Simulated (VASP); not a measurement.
# MnPtO6 (R-3) in VASP: single point with r2SCAN+U

Aim: the single point of MnPtO6 with r2SCAN+U.

Program: VASP 6.6.1. These are calculated values, not measurements. Logs are shortened: lines on timing, memory, paths and dates and some standing lists are left out, and cuts for length are marked.

**1. The cell of the first run**

Symmetry: R-3, No. 148, trigonal system. Conventional cell: a = 4.686 Å, b = 4.686 Å, c = 13.002 Å, α = 90.00°, β = 90.00°, γ = 120.00°. Within 2.5 Å of Mn (site symmetry -3) lie 6 O at 1.86 Å. Within 2.4 Å of O (site symmetry 1) lie 1 Pt at 1.81 Å and 1 Mn at 1.86 Å. Pt (site symmetry -3) has 6 O at 1.81 Å within 2.4 Å.

**2. Single point, r2SCAN+U**

POSCAR reads:

```
MnPtO6
1.0
    4.6856717400      0.0000000000      0.0000000000
   -2.3428358700      4.0579152600      0.0000000000
   -2.3428358700      1.3526387500      4.3340087600
Mn O Pt
1 6 1
Direct
    0.5000000000      0.5000000000      0.5000000000
    0.2420000000      0.1180000000      0.7510000000
    0.8820000000      0.3730000000      0.7510000000
    0.6270000000      0.7580000000      0.7510000000
    0.7580000000      0.8820000000      0.2490000000
    0.1180000000      0.6270000000      0.2490000000
    0.3730000000      0.2420000000      0.2490000000
    0.0000000000      0.0000000000      0.0000000000
```

INCAR.step1 reads:

```
SYSTEM = MnPtO6
ALGO = Normal ; EDIFF = 1E-4
ENCUT = 520 ; GGA = PE
ISMEAR = -1 ; LASPH = .True.
LCHARG = .False. ; LDAU = .True.
LDAUJ = 0 0 0 ; LDAUL = 2 -1 -1
LDAUTYPE = 2 ; LDAUU = 5.1 0 0
LMAXMIX = 4 ; LREAL = .False.
LWAVE = .True. ; NBANDS = 40
NELM = 150 ; PREC = Accurate
SIGMA = 0.1
```

INCAR.step2 reads:

```
SYSTEM = MnPtO6
ALGO = Normal ; EDIFF = 1E-7
ENCUT = 520 ; ISIF = 2
ISMEAR = -1 ; ISTART = 1
LASPH = .True. ; LCHARG = .False.
LDAU = .True. ; LDAUJ = 0 0 0
LDAUL = 2 -1 -1 ; LDAUPRINT = 1
LDAUTYPE = 2 ; LDAUU = 5.1 0 0
LMAXMIX = 4 ; LMIXTAU = .True.
LREAL = .False. ; LWAVE = .False.
METAGGA = R2SCAN ; NBANDS = 40
NELM = 150 ; PREC = Accurate
SIGMA = 0.1
```

KPOINTS reads:

```
k-points
0
Gamma
  5 5 5
  0 0 0
```

Potentials or basis: VASP PAW PBE potentials, release 64 (Mn_pv, O, Pt).

Started as:

```
$ cat potpaw_PBE.64/Mn_pv/POTCAR potpaw_PBE.64/O/POTCAR potpaw_PBE.64/Pt/POTCAR > POTCAR
$ cp INCAR.step1 INCAR
$ mpirun -np 1 vasp_std > vasp.out
$ cp INCAR.step2 INCAR
$ mpirun -np 1 vasp_std > vasp.out
```

OUTCAR:

```text
SYSTEM = MnPtO6
   EDIFF = 1E-7
   ENCUT = 520
   ISIF = 2
   ISMEAR = -1
   ISTART = 1
   LASPH = .True.
   LREAL = .False.
   METAGGA = R2SCAN
   NELM = 150
   PREC = Accurate

 ion  position               nearest neighbor table
   1  0.500  0.500  0.500-   3 1.86   6 1.86   5 1.86   2 1.86   4 1.86   7 1.86
   2  0.242  0.118  0.751-   8 1.81   1 1.86
   3  0.882  0.373  0.751-   8 1.81   1 1.86
   4  0.627  0.758  0.751-   8 1.81   1 1.86
   5  0.758  0.882  0.249-   8 1.81   1 1.86
   6  0.118  0.627  0.249-   8 1.81   1 1.86
   7  0.373  0.242  0.249-   8 1.81   1 1.86
   8  0.000  0.000  0.000-   2 1.81   5 1.81   3 1.81   6 1.81   4 1.81   7 1.81

  LATTYP: Found a trigonal (rhomboedric) cell.
 ALAT       =     5.1090266125
 COS(alpha) =     0.5794300910

  Lattice vectors:

 A1 = (   0.0000000000,  -2.7052765100,   4.3340087600)
 A2 = (   2.3428358700,   1.3526387500,   4.3340087600)
 A3 = (  -2.3428358700,   1.3526387500,   4.3340087600)

Analysis of symmetry for initial positions (statically):
=====================================================================
 Subroutine PRICEL returns:
 Original cell was already a primitive cell.

 Routine SETGRP: Setting up the symmetry group for a
 trigonal (rhombohedral) supercell.

 Subroutine GETGRP returns: Found  6 space group operations
 (whereof  6 operations were pure point group operations)
 out of a pool of 12 trial point group operations.

The static configuration has the point symmetry S_6 .

Analysis of symmetry for dynamics (positions and initial velocities):
=====================================================================
 Subroutine PRICEL returns:
 Original cell was already a primitive cell.

 Routine SETGRP: Setting up the symmetry group for a
 trigonal (rhombohedral) supercell.

 Subroutine GETGRP returns: Found  6 space group operations
 (whereof  6 operations were pure point group operations)
 out of a pool of 12 trial point group operations.

The dynamic configuration has the point symmetry S_6 .

 Subroutine INISYM returns: Found  6 space group operations
 (whereof  6 operations are pure point group operations),
 and found     1 'primitive' translations

----------------------------------------------------------------------------------------

                                     Primitive cell

  volume of cell :      82.4071

  direct lattice vectors                    reciprocal lattice vectors
     4.685671740  0.000000000  0.000000000     0.213416572  0.123215979  0.076911080
    -2.342835870  4.057915260  0.000000000     0.000000000  0.246431957 -0.076911108
    -2.342835870  1.352638750  4.334008760     0.000000000  0.000000000  0.230733267

  length of vectors
     4.685671740  4.685675637  5.109025683     0.258155234  0.258155047  0.230733267

  position of ions in fractional coordinates (direct lattice)
     0.500000000  0.500000000  0.500000000
     0.242000000  0.118000000  0.751000000
     0.882000000  0.373000000  0.751000000
     0.627000000  0.758000000  0.751000000
     0.758000000  0.882000000  0.249000000
     0.118000000  0.627000000  0.249000000
     0.373000000  0.242000000  0.249000000
     0.000000000  0.000000000  0.000000000

  ion indices of the primitive-cell ions
   primitive index   ion index
                 1           1
                 2           2
                 3           3
                 4           4
                 5           5
                 6           6
                 7           7
                 8           8

----------------------------------------------------------------------------------------

 KPOINTS: k-points

Automatic generation of k-mesh.
 Grid dimensions read from file:
 generate k-points for:    5    5    5

 Generating k-lattice:

  Cartesian coordinates                     Fractional coordinates (reciprocal lattice)
     0.042683314  0.024643196  0.015382216     0.200000000  0.000000000  0.000000000
     0.000000000  0.049286391 -0.015382222     0.000000000  0.200000000  0.000000000
     0.000000000  0.000000000  0.046146653     0.000000000  0.000000000  0.200000000

  Length of vectors
     0.051631047  0.051631009  0.046146653

  Shift w.r.t. Gamma in fractional coordinates (k-lattice)
     0.000000000  0.000000000  0.000000000

 Subroutine IBZKPT returns following result:
 ===========================================

 Found     23 irreducible k-points:

 Following reciprocal coordinates:
            Coordinates               Weight
  0.000000  0.000000  0.000000      1.000000
  0.200000  0.000000  0.000000      6.000000
  0.400000  0.000000 -0.000000      6.000000
  0.200000  0.200000 -0.000000      6.000000
  0.400000  0.200000 -0.000000      6.000000
  0.400000  0.400000 -0.400000      6.000000
[... 15 lines left out ...]
  0.000000  0.000000  0.400000      2.000000
  0.200000  0.000000  0.400000      6.000000
   k-points           NKPTS =     23   k-points in BZ     NKDIM =     23   number of bands    NBANDS=     40
   number of dos      NEDOS =    301   number of ions     NIONS =      8
   total plane-waves  NPLWV =  51840
   dimension x,y,z NGX =    36 NGY =   36 NGZ =   40
   dimension x,y,z NGXF=    72 NGYF=   72 NGZF=   80
   ions per type =               1   6   1
   NGX,Y,Z   is equivalent  to a cutoff of  12.77, 12.77, 13.02 a.u.
   NGXF,Y,Z  is equivalent  to a cutoff of  25.55, 25.55, 26.03 a.u.
 SYSTEM =  MnPtO6
   PREC   = accura    normal or accurate (medium, high low for compatibility)
   ISTART =      1    job   : 0-new  1-cont  2-samecut
   ICHARG =      0    charge: 1-file 2-atom 10-const
   ISPIN  =      1    spin polarized calculation?
   LNONCOLLINEAR =      F non collinear calculations
   LSORBIT =      F    spin-orbit coupling
   LASPH  =      T    aspherical Exc in radial PAW
   ENCUT  =  520.0 eV  38.22 Ry    6.18 a.u.   8.71  8.71  9.50*2*pi/ulx,y,z
   NELM   =    150;   NELMIN=  2; NELMDL=  0     # of ELM steps
   EDIFF  = 0.1E-06   stopping-criterion for ELM
   LREAL  =      F    real-space projection
   EDIFFG = 0.1E-05   stopping-criterion for IOM
   NSW    =      0    number of steps for IOM
   IBRION =     -1    ionic relax: 0-MD 1-quasi-New 2-CG
   NFREE  =      0    steps in history (QN), initial steepest desc. (CG)
   ISIF   =      2    stress and relaxation
   ISYM   =      2    0-nonsym 1-usesym 2-fastsym
   POTIM  = 0.5000    time-step for ionic-motion
   TEBEG  =    0.0;   TEEND  =   0.0 temperature during run
   PSTRESS=    0.0 pullay stress
   NELECT =      59.0000    total number of electrons
   NUPDOWN=      -1.0000    fix difference up-down
   EMIN   =  10.00;   EMAX   =-10.00  energy-range for DOS
   EFERMI =   0.00;   METHOD = LEGACY
   ISMEAR =    -1;   SIGMA  =   0.10  broadening in eV -4-tet -1-fermi 0-gaus
   EFERMI_NEDOS =   21; number of points for ismear=-14 and -15
   IALGO  =     38    algorithm
   IMIX   =      4    mixing-type and parameters
     AMIX     =   0.40;   BMIX     =  1.00
     AMIX_MAG =   1.60;   BMIX_MAG =  1.00
  volume/ion in A,a.u.               =      10.30        69.51
  Fermi-wavevector in a.u.,A,eV,Ry     =   1.464549  2.767597 29.183195  2.144904
  Thomas-Fermi vector in A             =   2.580512
   LORBIT       =      0    0 simple, 1 ext, 2 COOP (PROOUT), +10 PAW based schemes
 LDA+U is selected, type is set to LDAUTYPE =  2
   angular momentum for each species LDAUL =     2   -1   -1
   U (eV)           for each species LDAUU =   5.1  0.0  0.0
   J (eV)           for each species LDAUJ =   0.0  0.0  0.0
   METAGGA = R2SCAN    functional components
   LHFCALC =     F    Hartree Fock is set to
   AEXX    =    0.0000 exact exchange contribution
   IVDW    =     0    specifies the selected vdW correction
   LEPSILON=     F    determine dielectric tensor
   LRPA    =     F    only Hartree local field effects (RPA)
 non-spin polarized calculation
  energy-cutoff  :      520.00
  volume of cell :       82.41
 maximum number of plane-waves:      2244
   NGX = 17   NGY = 17   NGZ = 19

atom =   1  type =  1  l = 2

 onsite density matrix

spin component  1

  0.5362  0.1755 -0.0000  0.1323 -0.0000
  0.1755  0.5990  0.0000  0.0000  0.1323
 -0.0000  0.0000  0.2048 -0.0000  0.0000
  0.1323  0.0000 -0.0000  0.5990 -0.1755
 -0.0000  0.1323  0.0000 -0.1755  0.5362

spin component  2

  0.5362  0.1755 -0.0000  0.1323 -0.0000
  0.1755  0.5990  0.0000  0.0000  0.1323
 -0.0000  0.0000  0.2048 -0.0000  0.0000
  0.1323  0.0000 -0.0000  0.5990 -0.1755
 -0.0000  0.1323  0.0000 -0.1755  0.5362

 occupancies and eigenvectors

  o =  0.2048  v = -0.0000 -0.0000 -1.0000  0.0000  0.0000  0.0000  0.0000  0.0000  0.0000  0.0000      0.0000  0.0000  0.0000  0.0000  0.0000  0.0000  0.0000  0.0000  0.0000  0.0000
  o =  0.2048  v =  0.0000  0.0000  0.0000  0.0000  0.0000 -0.0000 -0.0000 -1.0000  0.0000  0.0000      0.0000  0.0000  0.0000  0.0000  0.0000  0.0000  0.0000  0.0000  0.0000  0.0000
  o =  0.3455  v =  0.4885 -0.0376 -0.0000 -0.6541 -0.5762  0.0000  0.0000  0.0000  0.0000  0.0000      0.0000  0.0000  0.0000  0.0000  0.0000  0.0000  0.0000  0.0000  0.0000  0.0000
  o =  0.3455  v =  0.0000  0.0000  0.0000  0.0000  0.0000  0.4885 -0.0376 -0.0000 -0.6541 -0.5762      0.0000  0.0000  0.0000  0.0000  0.0000  0.0000  0.0000  0.0000  0.0000  0.0000
  o =  0.3455  v =  0.0000  0.0000  0.0000  0.0000  0.0000  0.5762 -0.6541  0.0000  0.0376  0.4885      0.0000  0.0000  0.0000  0.0000  0.0000  0.0000  0.0000  0.0000  0.0000  0.0000
  o =  0.3455  v =  0.5762 -0.6541  0.0000  0.0376  0.4885  0.0000  0.0000  0.0000  0.0000  0.0000      0.0000  0.0000  0.0000  0.0000  0.0000  0.0000  0.0000  0.0000  0.0000  0.0000
  o =  0.7896  v =  0.0000  0.0000  0.0000  0.0000  0.0000  0.3671 -0.0386 -0.0000  0.7545 -0.5427      0.0000  0.0000  0.0000  0.0000  0.0000  0.0000  0.0000  0.0000  0.0000  0.0000
  o =  0.7896  v =  0.3671 -0.0386 -0.0000  0.7545 -0.5427  0.0000  0.0000  0.0000  0.0000  0.0000      0.0000  0.0000  0.0000  0.0000  0.0000  0.0000  0.0000  0.0000  0.0000  0.0000
  o =  0.7896  v =  0.0000  0.0000  0.0000  0.0000  0.0000 -0.5427 -0.7545 -0.0000 -0.0386 -0.3671      0.0000  0.0000  0.0000  0.0000  0.0000  0.0000  0.0000  0.0000  0.0000  0.0000
  o =  0.7896  v = -0.5427 -0.7545 -0.0000 -0.0386 -0.3671  0.0000  0.0000  0.0000  0.0000  0.0000      0.0000  0.0000  0.0000  0.0000  0.0000  0.0000  0.0000  0.0000  0.0000  0.0000

 number of electron      59.0000000 magnetization

 Free energy of the ion-electron system (eV)
  ---------------------------------------------------
  ext. energy  EPLUGINS =         0.00000000
  ---------------------------------------------------
  free energy    TOTEN  =       -98.47466182 eV

  energy without entropy =      -98.28471530  energy(sigma->0) =      -98.37968856

 E-fermi :   3.2162     XC(G=0): -12.0606

 val. band max:        3.2063666716   @ k =   0.4000   0.0000  -0.0000
 cond. band min:       3.2376838096   @ k =   0.2000   0.4000   0.2000
 fundamental gap:      0.0313171380
 Fermi energy:         3.2161950688

 k-point     1 :       0.0000    0.0000    0.0000
  band No.  band energies     occupation
      1     -47.5386      2.00000
      2     -46.8837      2.00000
      3     -46.8834      2.00000
      4     -17.6593      2.00000
      5     -16.3205      2.00000
      6     -16.3205      2.00000
[... 32 lines left out ...]
     39      16.4174      0.00000
     40      18.3584      0.00000

 k-point     2 :       0.2000    0.0000    0.0000
  band No.  band energies     occupation
      1     -47.5386      2.00000
      2     -46.8838      2.00000
      3     -46.8835      2.00000
      4     -17.4692      2.00000
      5     -16.3229      2.00000
      6     -16.2969      2.00000
[... 896 lines left out ...]
  band No.  band energies     occupation
      1     -47.5387      2.00000
      2     -46.8838      2.00000
      3     -46.8835      2.00000
      4     -16.9323      2.00000
      5     -16.5159      2.00000
      6     -16.2166      2.00000
[... 32 lines left out ...]
     39      16.3434      0.00000
     40      18.1939      0.00000

------------------------ aborting loop because EDIFF is reached ----------------------------------------

  FORCE on cell =-STRESS in cart. coord.  units (eV):
  Direction    XX          YY          ZZ          XY          YZ          ZX
  --------------------------------------------------------------------------------------
  -------------------------------------------------------------------------------------
  Total       10.7517650     10.7517889      5.8253489     -0.0000166      0.0000004     -0.0000000
  in kB      209.0382345    209.0386981    113.2577435     -0.0003234      0.0000086     -0.0000000
  external PRESSURE =     177.1115587 kB  Pullay stress =       0.0000000 kB

 VOLUME and BASIS-vectors are now :
 -----------------------------------------------------------------------------
  energy-cutoff  :      520.00
  volume of cell :       82.41
      direct lattice vectors                 reciprocal lattice vectors
     4.685671740  0.000000000  0.000000000     0.213416572  0.123215979  0.076911080
    -2.342835870  4.057915260  0.000000000     0.000000000  0.246431957 -0.076911108
    -2.342835870  1.352638750  4.334008760     0.000000000  0.000000000  0.230733267

 POSITION                                       TOTAL-FORCE (eV/Angst)
 -----------------------------------------------------------------------------------
      0.00000      2.70528      2.16700        -0.000000     -0.000000      0.000000
     -0.90199      1.49467      3.25484         2.892339      0.032538     -1.662066
      1.49941      2.52943      3.25484        -1.474348      2.488572     -1.662066
     -0.59742      4.09173      3.25484        -1.417990     -2.521111     -1.662066
      0.90199      3.91589      1.07917        -2.892339     -0.032538      1.662066
     -1.49941      2.88112      1.07917         1.474348     -2.488572      1.662066
      0.59742      1.31882      1.07917         1.417990      2.521111      1.662066
      0.00000      0.00000      0.00000        -0.000000     -0.000000      0.000000
 -----------------------------------------------------------------------------------
    total drift:                               -0.000000      0.000000      0.000000

  FREE ENERGIE OF THE ION-ELECTRON SYSTEM (eV)
  ---------------------------------------------------
  free  energy   TOTEN  =       -98.4746618234 eV

  energy  without entropy=      -98.2847152982  energy(sigma->0) =      -98.37968856
```

Run time: 5.1 min. Hardware: 1 thread of Intel Xeon Platinum 8559C (Emerald Rapids), shared host; peak memory 0.26 GiB.

What came out:

- Free energy: -98.4747 eV
- Pressure: 17.7 GPa
- Largest force: 3.336 eV/Å

Forces in eV/Å, atoms in the order of the input:
```
Mn   0.000  0.000  0.000
O    2.892  0.033 -1.662
O   -1.474  2.489 -1.662
O   -1.418 -2.521 -1.662
O   -2.892 -0.033  1.662
O    1.474 -2.489  1.662
O    1.418  2.521  1.662
Pt   0.000  0.000  0.000
```

Eigenvalues of the final occupation matrices:
```
    site  spin  trace               eigenvalues
site 1 d     1   2.48  0.20 0.35 0.35 0.79 0.79
site 1 d     2   2.48  0.20 0.35 0.35 0.79 0.79
```

Caveat: the PAW data sets were made with another functional, which shifts forces and pressure a little; spin-orbit coupling is left out, which moves the levels of the heavy elements; an odd number of electrons without spin polarisation forces a metal; a magnetic or distorted state may lie lower; the run has no spin polarisation; U without spin polarisation on a metal has little footing. Spin polarisation is off, so any magnetic state and its effect on volume and gap are missing.
